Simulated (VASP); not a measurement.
Write the native input for VASP 6.6.1 that does the following.

```yaml
Task: single point
Functional: PBE
Potentials_or_basis: VASP PAW PBE potentials, release 64 (Sc_sv, Si, N)
Cutoff: 520 eV
k_mesh: 4 × 4 × 4
Occupations: gaussian, width 0.1 eV
Spin: collinear spin, ferromagnetic start
Starting_moments: "[0.0, 0.0, 0.0, 0.0, 0.0, 1.0] μB"
Dipole_correction: no
Further_INCAR_settings: ALGO = Normal; EDIFF = 1e-06; NBANDS = 40
```

The structure of Sc4SiN lies in POSCAR:

```
Sc4SiN
1.0
    3.5528086908     -4.0537209537      0.0000000000
    3.5528086908      4.0537209537      0.0000000000
    0.0000000000      0.0000000000      4.7867462390
Sc Si N
4 1 1
Direct
    0.7284385940      0.7284385940      0.0000000000
    0.2715614060      0.2715614060      0.0000000000
    0.0000000000      0.5000000000      0.5000000000
    0.5000000000      0.0000000000      0.5000000000
    0.5000000000      0.5000000000      0.5000000000
    0.0000000000      0.0000000000      0.0000000000
```

The cell was generated, and may not be a known phase.

These files were run (other wordings do the same):

INCAR

```
SYSTEM = Sc4SiN
PREC = Accurate ; ENCUT = 520
EDIFF = 1E-6 ; ISMEAR = 0
SIGMA = 0.1 ; LREAL = .False.
LASPH = .True. ; NELM = 150
ALGO = Normal ; ISIF = 2
LWAVE = .False. ; LCHARG = .True.
ISPIN = 2 ; MAGMOM = 0 0 0 0 0 1
LORBIT = 11 ; LMAXMIX = 4
GGA = PE ; LELF = .True.
LVHAR = .True. ; NBANDS = 40
```

KPOINTS

```
regular mesh
0
Gamma
  4 4 4
  0 0 0
```

Potentials or basis: VASP PAW PBE potentials, release 64 (Sc_sv, Si, N).

Launch:

```console
$ cat potpaw_PBE.64/Sc_sv/POTCAR potpaw_PBE.64/Si/POTCAR potpaw_PBE.64/N/POTCAR > POTCAR
$ mpirun -np 1 vasp_std > vasp.out
```

It gave:

```yaml
Pressure: 0.1 GPa
Largest_force: 0.107 eV/Å
Net_moment: 0.00 μB per cell
Valence_electrons_inside_the_program's_atomic_spheres: Sc 9.62, 9.37 (each value once); Si 1.73; N 3.62
```

It took 2.6 min on 1 thread of Intel(R) Xeon(R) 6975P-C (Granite Rapids), with other jobs on the host, peak memory 0.37 GiB.
